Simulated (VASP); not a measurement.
# Ni (I4_1/amd) in VASP: single point with LDA

Aim: the single point of Ni with LDA.

Everything below comes from runs of VASP 6.6.1. Logs are shortened: lines on timing, memory, paths and dates and some standing lists are left out, and cuts for length are marked.

## Step 1: The cell of the first run

Symmetry: I4_1/amd, No. 141, tetragonal system. The conventional cell has a = 3.622 Å, b = 3.622 Å, c = 1.960 Å, α = 90.00°, β = 90.00°, γ = 90.00°. Ni (site symmetry -4m2) has 10 Ni at 1.88 to 2.33 Å within 2.5 Å.

## Step 2: Single point, LDA, collinear spin, ferromagnetic start

Input file INCAR:

```
ALGO = Normal ; EDIFF = 1E-6
ENCUT = 520 ; GGA = CA
ISIF = 2 ; ISMEAR = -1
ISPIN = 2 ; LASPH = True
LCHARG = False ; LMAXMIX = 4
LORBIT = 11 ; LREAL = False
LWAVE = False ; MAGMOM = 1 1
NBANDS = 21 ; NELM = 150
PREC = Accurate ; SIGMA = 0.05
```

Input file KPOINTS:

```
k-points
0
Gamma
  22 22 22
```

Input file POSCAR:

```
Ni
1.0
   -1.8110163231      1.8110163231      0.9800262332
    1.8110163231     -1.8110163231      0.9800262332
    1.8110163231      1.8110163231     -0.9800262332
Ni
2
Direct
   -0.3750000000     -0.1250000000     -0.2500000000
    0.3750000000      0.1250000000      0.2500000000
```

Potentials or basis: VASP PAW LDA potentials, release 64 (Ni).

The run is started by

```bash
$ cat potpaw_LDA.64/Ni/POTCAR > POTCAR
$ mpirun -np 1 vasp_std > vasp.out
```

OUTCAR:

```text
EDIFF = 1E-6
   ENCUT = 520
   GGA = CA
   ISIF = 2
   ISMEAR = -1
   ISPIN = 2
   LASPH = True
   LORBIT = 11
   LREAL = False
   NELM = 150
   PREC = Accurate

 ion  position               nearest neighbor table
   1  0.625  0.875  0.750-   2 1.88   2 1.88   2 1.88   2 1.88   2 2.33   2 2.33   2 2.33   2 2.33
                             2 3.05   2 3.05
   2  0.375  0.125  0.250-   1 1.88   1 1.88   1 1.88   1 1.88   1 2.33   1 2.33   1 2.33   1 2.33
                             1 3.05   1 3.05

  LATTYP: Found a body centered tetragonal cell.
 ALAT       =     3.6220326462
 C/A-ratio  =     0.5411471011

  Lattice vectors:

 A1 = (  -1.8110163231,   1.8110163231,   0.9800262332)
 A2 = (   1.8110163231,  -1.8110163231,   0.9800262332)
 A3 = (   1.8110163231,   1.8110163231,  -0.9800262332)

Analysis of symmetry for initial positions (statically):
=====================================================================
 Subroutine PRICEL returns:
 Original cell was already a primitive cell.

 Routine SETGRP: Setting up the symmetry group for a
 body centered tetragonal supercell.

 Subroutine GETGRP returns: Found 16 space group operations
 (whereof  4 operations were pure point group operations)
 out of a pool of 16 trial point group operations.

The static configuration has the point symmetry C_2h.
 The point group associated with its full space group is D_4h.

Analysis of symmetry for dynamics (positions and initial velocities):
=====================================================================
 Subroutine PRICEL returns:
 Original cell was already a primitive cell.

 Routine SETGRP: Setting up the symmetry group for a
 body centered tetragonal supercell.

 Subroutine GETGRP returns: Found 16 space group operations
 (whereof  4 operations were pure point group operations)
 out of a pool of 16 trial point group operations.

The dynamic configuration has the point symmetry C_2h.
 The point group associated with its full space group is D_4h.

Analysis of structural, dynamic, and magnetic symmetry:
=====================================================================
 Subroutine PRICEL returns:
 Original cell was already a primitive cell.

 Routine SETGRP: Setting up the symmetry group for a
 body centered tetragonal supercell.

 Subroutine GETGRP returns: Found 16 space group operations
 (whereof  4 operations were pure point group operations)
 out of a pool of 16 trial point group operations.

The overall configuration has the point symmetry C_2h.
 The point group associated with its full space group is D_4h.
[... 121 lines left out ...]
  Fermi-wavevector in a.u.,A,eV,Ry     =   1.896869  3.584563 48.955290  3.598112
  Thomas-Fermi vector in A             =   2.936788
   LORBIT       =     11    0 simple, 1 ext, 2 COOP (PROOUT), +10 PAW based schemes
   GGA     = CA    functional components
   LHFCALC =     F    Hartree Fock is set to
   AEXX    =    0.0000 exact exchange contribution
   IVDW    =     0    specifies the selected vdW correction
   LEPSILON=     F    determine dielectric tensor
   LRPA    =     F    only Hartree local field effects (RPA)
 spin polarized calculation
  energy-cutoff  :      520.00
  volume of cell :       12.86
 maximum number of plane-waves:       368
   NGX = 11   NGY = 11   NGZ = 11

 number of electron      20.0000017 magnetization       0.0005904

 number of electron      20.0000017 magnetization      -0.0000603

 Free energy of the ion-electron system (eV)
  ---------------------------------------------------
  ext. energy  EPLUGINS =         0.00000000
  ---------------------------------------------------
  free energy    TOTEN  =        -5.61845921 eV

  energy without entropy =       -5.60470560  energy(sigma->0) =       -5.61158241

 E-fermi :  19.4635     XC(G=0): -16.9418

 val. band max:       19.4635033176   @ k =  -0.1818   0.4091   0.0455
 cond. band min:      19.4635265957   @ k =  -0.1818   0.4091   0.0455
 fundamental gap:      0.0000232781
 Fermi energy:        19.4635135034

 spin component 1

 k-point     1 :       0.0000    0.0000    0.0000
  band No.  band energies     occupation
      1       6.2100      1.00000
      2       9.4897      1.00000
      3      12.0296      1.00000
      4      12.7899      1.00000
      5      13.5276      1.00000
      6      17.6583      1.00000
[... 565 lines left out ...]
     20      56.4598      0.00000
     21      57.8643      0.00000

 [... further k-points ...]

 spin component 2

 k-point     1 :       0.0000    0.0000    0.0000
  band No.  band energies     occupation
      1       6.2100      1.00000
      2       9.4897      1.00000
      3      12.0296      1.00000
      4      12.7899      1.00000
      5      13.5276      1.00000
      6      17.6583      1.00000
[... 565 lines left out ...]
     20      56.4598      0.00000
     21      57.8643      0.00000

 [... further k-points ...]

------------------------ aborting loop because EDIFF is reached ----------------------------------------

  FORCE on cell =-STRESS in cart. coord.  units (eV):
  Direction    XX          YY          ZZ          XY          YZ          ZX
  --------------------------------------------------------------------------------------
  -------------------------------------------------------------------------------------
  Total       30.5569680     30.5569680     31.1562071      0.0000000      0.0000000     -0.0000000
  in kB     3807.8376153   3807.8376153   3882.5114210      0.0000000      0.0000000     -0.0000000
  external PRESSURE =    3832.7288838 kB  Pullay stress =       0.0000000 kB

 VOLUME and BASIS-vectors are now :
 -----------------------------------------------------------------------------
  energy-cutoff  :      520.00
  volume of cell :       12.86
      direct lattice vectors                 reciprocal lattice vectors
    -1.811016323  1.811016323  0.980026233     0.000000000  0.276088069  0.510190425
     1.811016323 -1.811016323  0.980026233     0.276088069  0.000000000  0.510190425
     1.811016323  1.811016323 -0.980026233     0.276088069  0.276088069  0.000000000

 POSITION                                       TOTAL-FORCE (eV/Angst)
 -----------------------------------------------------------------------------------
      1.81102      0.90551      0.73502         0.000000      0.000000      0.000000
      0.00000      0.90551      0.24501        -0.000000     -0.000000     -0.000000
 -----------------------------------------------------------------------------------
    total drift:                               -0.000000      0.000000     -0.000000

  FREE ENERGIE OF THE ION-ELECTRON SYSTEM (eV)
  ---------------------------------------------------
  free  energy   TOTEN  =        -5.6184592139 eV

  energy  without entropy=       -5.6047055999  energy(sigma->0) =       -5.61158241

 total charge

# of ion       s       p       d       tot
------------------------------------------
    1        0.845   1.152   9.036  11.034
    2        0.845   1.152   9.036  11.034
--------------------------------------------------
tot          1.691   2.304  18.073  22.068

 magnetization (x)

# of ion       s       p       d       tot
------------------------------------------
    1        0.000   0.000  -0.000  -0.000
    2        0.000   0.000  -0.000  -0.000
--------------------------------------------------
tot          0.000   0.000  -0.000  -0.000
```

OSZICAR:

```text
N       E                     dE             d eps       ncg     rms          rms(c)
DAV:   1     0.971832583313E+02    0.97183E+02   -0.85089E+03 81070   0.158E+03
DAV:   2    -0.986911974756E+00   -0.98170E+02   -0.90237E+02 71064   0.259E+02
DAV:   3    -0.670806734916E+01   -0.57212E+01   -0.56038E+01 79580   0.663E+01
DAV:   4    -0.676836201774E+01   -0.60295E-01   -0.60264E-01 80103   0.640E+00
DAV:   5    -0.676965929853E+01   -0.12973E-02   -0.12972E-02 82072   0.947E-01    0.349E+01
DAV:   6    -0.592393660504E+01    0.84572E+00   -0.89634E-01101667   0.224E+01    0.171E+01
DAV:   7    -0.567103113361E+01    0.25291E+00   -0.12173E-01 86387   0.579E+00    0.849E+00
DAV:   8    -0.562212797788E+01    0.48903E-01   -0.56016E-03111118   0.103E+00    0.242E+00
DAV:   9    -0.561810295316E+01    0.40250E-02   -0.12466E-03126284   0.570E-01    0.271E-01
DAV:  10    -0.561841718342E+01   -0.31423E-03   -0.14243E-04 91822   0.158E-01    0.859E-02
DAV:  11    -0.561845866242E+01   -0.41479E-04   -0.14993E-05101814   0.553E-02    0.627E-02
DAV:  12    -0.561846032577E+01   -0.16634E-05   -0.44759E-06 89662   0.336E-02    0.192E-02
DAV:  13    -0.561845930536E+01    0.10204E-05   -0.24691E-07 51605   0.517E-03    0.477E-03
DAV:  14    -0.561845921386E+01    0.91493E-07   -0.44574E-08 38423   0.273E-03
   1 F= -.56184592E+01 E0= -.56115824E+01  d E =-.137536E-01  mag=    -0.0000
```

stdout:

```text
POSCAR found type information on POSCAR Ni
 POSCAR found :  1 types and       2 ions
 scaLAPACK will be used
 LDA part: xc-table for (Slater(with rela. corr.)+CA(PZ))
 , standard interpolation
 POSCAR, INCAR and KPOINTS ok, starting setup
 FFT: planning ... GRIDC
 FFT: planning ... GRID_SOFT
 FFT: planning ... GRID
 WAVECAR not read
 entering main loop
```

Wall time 18 min (1 thread of Intel Xeon 8259CL, shared host); peak memory 0.37 GiB.

What came out:

| Property | Result |
| --- | --- |
| Free energy | -5.6185 eV |
| Pressure | 383.3 GPa |
| Band gap on the k mesh | zero (filled and empty bands overlap) |
| Net moment | 0.00 μB per cell |

Stress tensor (GPa, compression positive):
```
380.78   0.00   0.00
  0.00 380.78   0.00
  0.00   0.00 388.25
```

Levels at points of the mesh, in eV from the Fermi level:
Spin up:
```csv
k point,band 6,band 7,band 8,band 9,band 10,band 11,band 12,band 13,band 14,band 15
"(0.00, 0.00, 0.00)",-1.81,-1.81,-1.75,-1.75,0.32,1.39,9.00,9.00,17.89,24.11
"(0.50, 0.00, 0.00)",-3.54,-2.41,-1.56,-0.35,-0.33,2.77,8.62,12.12,12.89,18.13
"(0.50, 0.50, 0.00)",-4.83,-1.96,-1.96,-0.88,-0.88,-0.37,-0.37,18.43,18.43,21.85
"(0.50, 0.50, 0.50)",-2.75,-2.49,-2.49,-1.42,-1.42,-1.38,-1.38,9.43,9.43,29.48
```
Spin down:
```csv
k point,band 6,band 7,band 8,band 9,band 10,band 11,band 12,band 13,band 14,band 15
"(0.00, 0.00, 0.00)",-1.81,-1.81,-1.75,-1.75,0.32,1.39,9.00,9.00,17.89,24.11
"(0.50, 0.00, 0.00)",-3.54,-2.41,-1.56,-0.35,-0.33,2.77,8.62,12.12,12.89,18.13
"(0.50, 0.50, 0.00)",-4.83,-1.96,-1.96,-0.88,-0.88,-0.37,-0.37,18.43,18.43,21.85
"(0.50, 0.50, 0.50)",-2.75,-2.49,-2.49,-1.42,-1.42,-1.38,-1.38,9.43,9.43,29.48
```

Caveat: the stress differs along the axes, from 381 to 388 GPa; the moments typed at the start vanished in this run.
